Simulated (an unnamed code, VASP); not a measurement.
## One calculation of Al, two programs

```xyz
1
Lattice="-1.6151 1.6151 1.5674 1.6151 -1.6151 1.5674 1.6151 1.6151 -1.5674" Properties=species:S:1:pos:R:3 pbc="T T T"
Al    0.0000    0.0000    0.0000
```

Change from the starting cell: strain +0.015 along x and y, -0.015 along z, atoms carried along.

Alike in both runs: task single point; functional PBEsol; k mesh 20 × 20 × 20; occupations gaussian, width 0.15 eV; no spin polarisation.

|  | VASP | unnamed code |
| --- | --- | --- |
| version | VASP 6.6.1 | unnamed code |
| potentials or method | VASP PAW PBE potentials, release 64 (Al) | scalar-relativistic, plane waves, PAW |
| plane-wave cutoff (eV) | 520 | 420 |
| valence electrons in the cell | 3 | 3 |

|  | VASP | unnamed code | unnamed code less VASP |
| --- | --- | --- | --- |
| gap on the k mesh at the Fermi level (eV) | none | none | - |
| pressure (GPa) | 1.0 | 1.0 | -0.06 |
| traceless stress, the component that is largest in VASP (GPa) | -0.80 | -0.79 | +0.003 |

VASP's potentials were made for PBE, not for PBEsol. A gap of «none» marks a metal or a gap that the smearing closes.

Run times:

|  | VASP | unnamed code |
| --- | --- | --- |
| wall time | not given | 2.4 s |
| run on | 1 core | 1 thread |
| processor | Intel Xeon 8259CL | Intel Xeon Platinum 8488C (Sapphire Rapids) |
| launch command | `mpirun -np 1 vasp_std > vasp.out` | `dft run input.yaml --threads 1 --pin off --max-ram 2560MiB --backend cpu --events-out ev --progress --plain --runs-dir out` |

Each time is that of a single run on a shared host, so it is rough. A time includes anything else that the run computed. The unnamed code was a development build.
